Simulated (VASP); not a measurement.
# CmP (P6_3/mmc) in VASP: a series of runs

Runs on CmP. Level: PBE. Tasks: single point.

All numbers are computed with VASP 6.6.1; they aren't measurements. Logs are shortened: lines on timing, memory, paths and dates and some standing lists are left out, and cuts for length are marked.

## (1) The cell of the first run

Symmetry: P6_3/mmc, No. 194, hexagonal system. Conventional cell: a = 4.877 Å, b = 4.877 Å, c = 5.716 Å, α = 90.00°, β = 90.00°, γ = 120.00°. Within 3.7 Å of Cm (site symmetry -6m2) lie 5 P at 2.82 to 2.86 Å. P (site symmetry -6m2) has 5 Cm at 2.82 to 2.86 Å within 3.7 Å.

## (2) Single point, PBE, collinear spin

Input file INCAR:

```
SYSTEM = CmP
  PREC = Accurate
  ENCUT = 520
  EDIFF = 1E-6
  ISMEAR = 0
  SIGMA = 0.05
  LREAL = .FALSE.
  LASPH = .TRUE.
  NELM = 150
  ALGO = Normal
  ISIF = 2
  LWAVE = .FALSE.
  LCHARG = .FALSE.
  ISPIN = 2
  MAGMOM = 7.32 7.32 0 0
  LORBIT = 11
  LMAXMIX = 6
  GGA = PE
  NBANDS = 35
```

Input file KPOINTS:

```
Automatic mesh
0
G
  8 8 6
  0 0 0
```

Input file POSCAR:

```
CmP
1.0
    4.8767466116      0.0000000000      0.0000000000
   -2.4383733058      4.2233864535      0.0000000000
    0.0000000000      0.0000000000      5.7158431815
Cm P
2 2
Direct
    0.6666666667      0.3333333333      0.0626000000
    0.3333333333      0.6666666667      0.5626000000
    0.6666666667      0.3333333333      0.5626000000
    0.3333333333      0.6666666667      0.0626000000
```

Potentials or basis: VASP PAW PBE potentials, release 64 (Cm, P).

Launch:

```sh
$ cat potpaw_PBE.64/Cm/POTCAR potpaw_PBE.64/P/POTCAR > POTCAR
$ mpirun -np 1 vasp_std > vasp.out
```

OUTCAR:

```text
SYSTEM = CmP
   PREC = Accurate
   ENCUT = 520
   EDIFF = 1E-6
   ISMEAR = 0
   LREAL = .FALSE.
   LASPH = .TRUE.
   NELM = 150
   ISIF = 2
   ISPIN = 2
   LORBIT = 11
   GGA = PE

 ion  position               nearest neighbor table
   1  0.667  0.333  0.063-   4 2.82   4 2.82   4 2.82   3 2.86   3 2.86
   2  0.333  0.667  0.563-   3 2.82   3 2.82   3 2.82   4 2.86   4 2.86
   3  0.667  0.333  0.563-   2 2.82   2 2.82   2 2.82   1 2.86   1 2.86
   4  0.333  0.667  0.063-   1 2.82   1 2.82   1 2.82   2 2.86   2 2.86

  LATTYP: Found a hexagonal cell.
 ALAT       =     4.8767466116
 C/A-ratio  =     1.1720607275

  Lattice vectors:

 A1 = (   4.8767466116,   0.0000000000,   0.0000000000)
 A2 = (  -2.4383733058,   4.2233864535,   0.0000000000)
 A3 = (   0.0000000000,   0.0000000000,   5.7158431815)

Analysis of symmetry for initial positions (statically):
=====================================================================
 Subroutine PRICEL returns:
 Original cell was already a primitive cell.

 Routine SETGRP: Setting up the symmetry group for a
 hexagonal supercell.

 Subroutine GETGRP returns: Found 24 space group operations
 (whereof  6 operations were pure point group operations)
 out of a pool of 24 trial point group operations.

The static configuration has the point symmetry C_3v.
 The point group associated with its full space group is D_6h.

Analysis of symmetry for dynamics (positions and initial velocities):
=====================================================================
 Subroutine PRICEL returns:
 Original cell was already a primitive cell.

 Routine SETGRP: Setting up the symmetry group for a
 hexagonal supercell.

 Subroutine GETGRP returns: Found 24 space group operations
 (whereof  6 operations were pure point group operations)
 out of a pool of 24 trial point group operations.

The dynamic configuration has the point symmetry C_3v.
 The point group associated with its full space group is D_6h.

Analysis of structural, dynamic, and magnetic symmetry:
=====================================================================
 Subroutine PRICEL returns:
 Original cell was already a primitive cell.

 Routine SETGRP: Setting up the symmetry group for a
 hexagonal supercell.

 Subroutine GETGRP returns: Found 24 space group operations
 (whereof  6 operations were pure point group operations)
 out of a pool of 24 trial point group operations.

The overall configuration has the point symmetry C_3v.
 The point group associated with its full space group is D_6h.

 Subroutine INISYM returns: Found 24 space group operations
 (whereof  6 operations are pure point group operations),
 and found     1 'primitive' translations

----------------------------------------------------------------------------------------

                                     Primitive cell

  volume of cell :     117.7257

  direct lattice vectors                    reciprocal lattice vectors
     4.876746612  0.000000000  0.000000000     0.205054738  0.118388408  0.000000000
    -2.438373306  4.223386453  0.000000000     0.000000000  0.236776817  0.000000000
     0.000000000  0.000000000  5.715843182     0.000000000  0.000000000  0.174952316

  length of vectors
     4.876746612  4.876746612  5.715843182     0.236776817  0.236776817  0.174952316

  position of ions in fractional coordinates (direct lattice)
     0.666666667  0.333333333  0.062600000
     0.333333333  0.666666667  0.562600000
     0.666666667  0.333333333  0.562600000
     0.333333333  0.666666667  0.062600000

  ion indices of the primitive-cell ions
   primitive index   ion index
                 1           1
                 2           2
                 3           3
                 4           4

----------------------------------------------------------------------------------------

 KPOINTS: Automatic mesh

Automatic generation of k-mesh.
 Grid dimensions read from file:
 generate k-points for:    8    8    6

 Generating k-lattice:

  Cartesian coordinates                     Fractional coordinates (reciprocal lattice)
     0.025631842  0.014798551  0.000000000     0.125000000  0.000000000  0.000000000
     0.000000000  0.029597102  0.000000000     0.000000000  0.125000000  0.000000000
     0.000000000  0.000000000  0.029158719     0.000000000  0.000000000  0.166666667

  Length of vectors
     0.029597102  0.029597102  0.029158719

  Shift w.r.t. Gamma in fractional coordinates (k-lattice)
     0.000000000  0.000000000  0.000000000

 Subroutine IBZKPT returns following result:
 ===========================================

 Found     40 irreducible k-points:

 Following reciprocal coordinates:
            Coordinates               Weight
  0.000000  0.000000  0.000000      1.000000
  0.125000 -0.000000  0.000000      6.000000
  0.250000 -0.000000  0.000000      6.000000
  0.375000 -0.000000  0.000000      6.000000
  0.500000 -0.000000  0.000000      3.000000
  0.125000  0.125000  0.000000      6.000000
[... 16 lines left out ...]
  0.250000 -0.000000  0.333333     12.000000
  0.375000 -0.000000  0.333333     12.000000
 [... further k-points ...]
   k-points           NKPTS =     40   k-points in BZ     NKDIM =     40   number of bands    NBANDS=     35
   number of dos      NEDOS =    301   number of ions     NIONS =      4
   total plane-waves  NPLWV =  62208
   dimension x,y,z NGX =    36 NGY =   36 NGZ =   48
   dimension x,y,z NGXF=    72 NGYF=   72 NGZF=   96
   ions per type =               2   2
   NGX,Y,Z   is equivalent  to a cutoff of  12.27, 12.27, 13.96 a.u.
   NGXF,Y,Z  is equivalent  to a cutoff of  24.54, 24.54, 27.92 a.u.
 SYSTEM =  CmP
   PREC   = accura    normal or accurate (medium, high low for compatibility)
   ISTART =      0    job   : 0-new  1-cont  2-samecut
   ICHARG =      2    charge: 1-file 2-atom 10-const
   ISPIN  =      2    spin polarized calculation?
   LNONCOLLINEAR =      F non collinear calculations
   LSORBIT =      F    spin-orbit coupling
   LASPH  =      T    aspherical Exc in radial PAW
   ENCUT  =  520.0 eV  38.22 Ry    6.18 a.u.   9.07  9.07 10.63*2*pi/ulx,y,z
   NELM   =    150;   NELMIN=  2; NELMDL= -5     # of ELM steps
   EDIFF  = 0.1E-05   stopping-criterion for ELM
   LREAL  =      F    real-space projection
   EDIFFG = 0.1E-04   stopping-criterion for IOM
   NSW    =      0    number of steps for IOM
   IBRION =     -1    ionic relax: 0-MD 1-quasi-New 2-CG
   NFREE  =      0    steps in history (QN), initial steepest desc. (CG)
   ISIF   =      2    stress and relaxation
   ISYM   =      2    0-nonsym 1-usesym 2-fastsym
   POTIM  = 0.5000    time-step for ionic-motion
   TEBEG  =    0.0;   TEEND  =   0.0 temperature during run
   PSTRESS=    0.0 pullay stress
   NELECT =      46.0000    total number of electrons
   NUPDOWN=      -1.0000    fix difference up-down
   EMIN   =  10.00;   EMAX   =-10.00  energy-range for DOS
[... 5 lines left out ...]
     AMIX     =   0.40;   BMIX     =  1.00
     AMIX_MAG =   1.60;   BMIX_MAG =  1.00
  volume/ion in A,a.u.               =      29.43       198.61
  Fermi-wavevector in a.u.,A,eV,Ry     =   1.196842  2.261704 19.489420  1.432432
  Thomas-Fermi vector in A             =   2.332773
   LORBIT       =     11    0 simple, 1 ext, 2 COOP (PROOUT), +10 PAW based schemes
   GGA     = PE    functional components
   LHFCALC =     F    Hartree Fock is set to
   AEXX    =    0.0000 exact exchange contribution
   IVDW    =     0    specifies the selected vdW correction
   LEPSILON=     F    determine dielectric tensor
   LRPA    =     F    only Hartree local field effects (RPA)
 spin polarized calculation
 Gauss-broadening in eV      SIGMA  =   0.05
  energy-cutoff  :      520.00
  volume of cell :      117.73
 maximum number of plane-waves:      3199
   NGX = 19   NGY = 19   NGZ = 21

 number of electron      45.9999997 magnetization       9.9335146

 number of electron      45.9999998 magnetization      14.0002153

 Free energy of the ion-electron system (eV)
  ---------------------------------------------------
  ext. energy  EPLUGINS =         0.00000000
  ---------------------------------------------------
  free energy    TOTEN  =       -50.93065823 eV

  energy without entropy =      -50.93039533  energy(sigma->0) =      -50.93052678

 E-fermi :   5.9997     XC(G=0):  -9.4029

 val. band max:        5.9307058660   @ k =   0.1250   0.1250   0.0000
 cond. band min:       6.0440105030   @ k =   0.3750   0.1250   0.0000
 fundamental gap:      0.1133046371
 Fermi energy:         5.9997121689

 spin component 1

 k-point     1 :       0.0000    0.0000    0.0000
  band No.  band energies     occupation
      1     -45.7569      1.00000
      2     -45.7467      1.00000
      3     -15.7078      1.00000
      4     -15.6449      1.00000
      5     -15.6449      1.00000
      6     -15.5297      1.00000
[... 27 lines left out ...]
     34       8.8406      0.00000
     35       9.1006      0.00000

 k-point     2 :       0.1250   -0.0000    0.0000
  band No.  band energies     occupation
      1     -45.7565      1.00000
      2     -45.7470      1.00000
      3     -15.6974      1.00000
      4     -15.6517      1.00000
      5     -15.6498      1.00000
      6     -15.5421      1.00000
[... 27 lines left out ...]
     34       8.9736      0.00000
     35       9.3338      0.00000
[... 796 lines left out ...]
     34       9.7157      0.00000
     35       9.9616      0.00000

 k-point    24 :       0.3750   -0.0000    0.3333
  band No.  band energies     occupation
      1     -45.7527      1.00000
      2     -45.7502      1.00000
      3     -15.7519      1.00000
      4     -15.7022      1.00000
      5     -15.6352      1.00000
      6     -15.5614      1.00000
[... 27 lines left out ...]
     34       9.3224      0.00000
     35       9.3846      0.00000

 [... further k-points ...]

 spin component 2

 k-point     1 :       0.0000    0.0000    0.0000
  band No.  band energies     occupation
      1     -42.0352      1.00000
      2     -42.0214      1.00000
      3     -13.0717      1.00000
      4     -12.9733      1.00000
      5     -12.9733      1.00000
      6     -12.8208      1.00000
[... 27 lines left out ...]
     34       9.7836      0.00000
     35       9.9513      0.00000

 k-point     2 :       0.1250   -0.0000    0.0000
  band No.  band energies     occupation
      1     -42.0347      1.00000
      2     -42.0218      1.00000
      3     -13.0579      1.00000
      4     -12.9862      1.00000
      5     -12.9805      1.00000
      6     -12.8416      1.00000
[... 27 lines left out ...]
     34       9.8792      0.00000
     35      10.2185      0.00000
[... 796 lines left out ...]
     34      10.5878      0.00000
     35      11.0697      0.00000

 k-point    24 :       0.3750   -0.0000    0.3333
  band No.  band energies     occupation
      1     -42.0296      1.00000
      2     -42.0262      1.00000
      3     -13.1503      1.00000
      4     -13.0855      1.00000
      5     -12.9636      1.00000
      6     -12.8652      1.00000
[... 27 lines left out ...]
     34      10.4632      0.00000
     35      10.5205      0.00000

 [... further k-points ...]

------------------------ aborting loop because EDIFF is reached ----------------------------------------

  FORCE on cell =-STRESS in cart. coord.  units (eV):
  Direction    XX          YY          ZZ          XY          YZ          ZX
  --------------------------------------------------------------------------------------
  -------------------------------------------------------------------------------------
  Total       -0.3660002     -0.3660002     -0.3510964      0.0000000     -0.0000000      0.0000000
  in kB       -4.9810457     -4.9810457     -4.7782151      0.0000000     -0.0000000      0.0000000
  external PRESSURE =      -4.9134355 kB  Pullay stress =       0.0000000 kB

 VOLUME and BASIS-vectors are now :
 -----------------------------------------------------------------------------
  energy-cutoff  :      520.00
  volume of cell :      117.73
      direct lattice vectors                 reciprocal lattice vectors
     4.876746612  0.000000000  0.000000000     0.205054738  0.118388408  0.000000000
    -2.438373306  4.223386453  0.000000000     0.000000000  0.236776817  0.000000000
     0.000000000  0.000000000  5.715843182     0.000000000  0.000000000  0.174952316

 POSITION                                       TOTAL-FORCE (eV/Angst)
 -----------------------------------------------------------------------------------
      2.43837      1.40780      0.35781         0.000000      0.000000     -0.000000
     -0.00000      2.81559      3.21573        -0.000000      0.000000     -0.000000
      2.43837      1.40780      3.21573        -0.000000     -0.000000      0.000000
     -0.00000      2.81559      0.35781         0.000000     -0.000000     -0.000000
 -----------------------------------------------------------------------------------
    total drift:                                0.000000     -0.000000     -0.000000

  FREE ENERGIE OF THE ION-ELECTRON SYSTEM (eV)
  ---------------------------------------------------
  free  energy   TOTEN  =       -50.9306582324 eV

  energy  without entropy=      -50.9303953264  energy(sigma->0) =      -50.93052678

 total charge

# of ion       s       p       d       f       tot
--------------------------------------------------
    1        2.166   6.262   0.733   6.983  16.143
    2        2.166   6.262   0.733   6.983  16.143
    3        1.029   1.542   0.000   0.000   2.571
    4        1.029   1.542   0.000   0.000   2.571
--------------------------------------------------
tot          6.389  15.607   1.465  13.966  37.427

 magnetization (x)

# of ion       s       p       d       f       tot
--------------------------------------------------
    1        0.025  -0.102   0.166   6.672   6.761
    2        0.025  -0.102   0.166   6.672   6.761
    3       -0.012  -0.075   0.000   0.000  -0.088
    4       -0.012  -0.075   0.000   0.000  -0.088
--------------------------------------------------
tot          0.025  -0.354   0.332  13.344  13.346
```

It took 7.1 min on 1 thread of Intel Xeon 6975P-C (Granite Rapids), shared host; peak memory 0.47 GiB.

What came out:

| Item | Value |
| --- | --- |
| Free energy | -50.9307 eV |
| Pressure | -0.5 GPa |
| Band gap on the k mesh | zero (filled and empty bands overlap) |
| Net moment | 14.00 μB per cell |
| Site moments | Cm +6.76; P -0.09 μB |
| Valence electrons inside the program's atomic spheres | Cm 16.14; P 2.57 |

Caveat: the magnetic or orbital state may not be the lowest; spin-orbit coupling is left out, which moves the levels of the heavy elements.

## (3) Single point, PBE, collinear spin (31.75 Å³/atom)

This run uses another cell than the first one, of 31.75 Å³/atom.

Input file INCAR:

```
PREC = Accurate
ENCUT = 520
EDIFF = 1E-7
ISMEAR = 0
SIGMA = 0.05
LREAL = F
LASPH = T
NELM = 150
ALGO = Normal
ISIF = 2
LWAVE = F
LCHARG = F
ISPIN = 2
MAGMOM = 7.41 7.41 0 0
LORBIT = 11
LMAXMIX = 6
GGA = PE
NBANDS = 35
```

Input file KPOINTS:

```
regular mesh
0
Gamma
  6 6 4
```

Input file POSCAR:

```
CmP
1.0
    5.0135724020      0.0000000000      0.0000000000
   -2.5067862010      4.3418810639      0.0000000000
    0.0000000000      0.0000000000      5.8335511399
Cm P
2 2
Direct
    0.6666666667      0.3333333333      0.0625938445
    0.3333333333      0.6666666667      0.5625938445
    0.6666666667      0.3333333333      0.5626061555
    0.3333333333      0.6666666667      0.0626061555
```

Potentials or basis: VASP PAW PBE potentials, release 64 (Cm, P).

Launch:

```sh
$ cat potpaw_PBE.64/Cm/POTCAR potpaw_PBE.64/P/POTCAR > POTCAR
$ mpirun -np 1 vasp_std > vasp.out
```

Wall time 8.8 min (1 thread of Intel Xeon 6975P-C (Granite Rapids), shared host); peak memory 0.42 GiB.

Results (log left out):

```yaml
Free_energy: -50.7853 eV
Pressure: -4.3 GPa
Band_gap_on_the_k_mesh: zero (filled and empty bands overlap)
Net_moment: 14.00 μB per cell
Site_moments: Cm +6.76; P -0.08 μB
Valence_electrons_inside_the_program's_atomic_spheres: Cm 16.06; P 2.54
```

Stress tensor (GPa, compression positive):
```
-4.22  0.00  0.00
 0.00 -4.22  0.00
 0.00  0.00 -4.40
```

Levels at points of the mesh, in eV from the Fermi level:
Spin up:
```
           k point  band 27  band 28  band 29  band 30  band 31  band 32  band 33  band 34
(0.00, 0.00, 0.00)    -1.71    -1.61    -1.61     0.88     0.94     0.94     1.33     2.56
(0.50, 0.00, 0.00)    -1.43    -1.26    -1.18    -0.27     0.28     1.07     2.24     2.54
(0.00, 0.00, 0.50)    -2.27    -2.27    -2.22    -2.22     2.33     2.33     3.19     3.19
(0.50, 0.00, 0.50)    -1.69    -1.69    -1.44    -1.44     1.56     1.56     2.64     2.64
```
Spin down:
```
           k point  band 12  band 13  band 14  band 15  band 16  band 17  band 18  band 19  band 20  band 21
(0.00, 0.00, 0.00)    -1.89    -1.83    -1.83    -1.46    -0.75     0.71     0.87     0.87     1.06     1.06
(0.50, 0.00, 0.00)    -2.16    -1.42    -1.36    -1.29    -1.05     0.85     0.87     0.91     1.11     1.13
(0.00, 0.00, 0.50)    -2.68    -2.01    -2.01    -2.01    -2.01     0.95     0.95     0.95     0.95     1.02
(0.50, 0.00, 0.50)    -3.48    -1.76    -1.76    -1.42    -1.42     0.95     0.95     1.00     1.00     1.07
```

Caveat: the magnetic or orbital state may not be the lowest; the cell stands under tension; spin-orbit coupling is left out, which moves the levels of the heavy elements.

The gap in the log of VASP goes by the Fermi energy; the results here count the filled bands.